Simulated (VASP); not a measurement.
Input of a VASP 6.6.1 run:

The input POSCAR:

```
YbNi3B
1.0
    3.9215000000      0.0000000000      0.0000000000
    0.0000000000      3.9215000000      0.0000000000
    0.0000000000      0.0000000000      3.9215000000
Ni Yb B
3 1 1
Direct
    0.0000000000      0.5000000000      0.5000000000
    0.5000000000      0.0000000000      0.5000000000
    0.5000000000      0.5000000000      0.0000000000
    0.0000000000      0.0000000000      0.0000000000
    0.5000000000      0.5000000000      0.5000000000
```

The input INCAR.step1:

```
PREC = Accurate ; ENCUT = 800
ISMEAR = -1 ; SIGMA = 0.1
LREAL = False ; LASPH = True
NELM = 200 ; NBANDS = 36
GGA = PE ; ALGO = Normal
EDIFF = 1E-5 ; LWAVE = True
LCHARG = False ; GGA_COMPAT = False
LMAXMIX = 6
```

Contents of INCAR.step2:

```
PREC = Accurate ; ENCUT = 800
EDIFF = 1E-6 ; ISMEAR = -1
SIGMA = 0.1 ; LREAL = False
LASPH = True ; NELM = 200
ALGO = Normal ; ISIF = 2
LWAVE = False ; LCHARG = False
METAGGA = R2SCAN ; LMIXTAU = True
NBANDS = 36 ; ISTART = 1
GGA_COMPAT = False ; LMAXMIX = 6
```

File KPOINTS:

```
regular mesh
0
Gamma
  6 6 6
```

Potentials or basis: VASP PAW PBE potentials, release 64 (Ni, Yb, B).

Launch:

```console
$ cat potpaw_PBE.64/Ni/POTCAR potpaw_PBE.64/Yb/POTCAR potpaw_PBE.64/B/POTCAR > POTCAR
$ cp INCAR.step1 INCAR
$ mpirun -np 1 vasp_std > vasp.out
$ cp INCAR.step2 INCAR
$ mpirun -np 1 vasp_std > vasp.out
```

Task: What does it give for the band gap on the k mesh?

Result: Zero (an odd number of electrons rules out a gap without spin polarisation).

Task: Estimate the pressure.

Result: 5.2 GPa.

Caveat: the cell stands under pressure; the PAW data sets were made with another functional, which shifts forces and pressure a little; spin-orbit coupling is left out, which moves the levels of the heavy elements. Spin polarisation is off, so any magnetic state and its effect on volume and gap are missing.

The r2SCAN single point behind this (5 atoms in its input) took 8.8 min of wall time on one MPI rank of Intel Xeon 8481C. The host was shared with other jobs, which can slow a run.
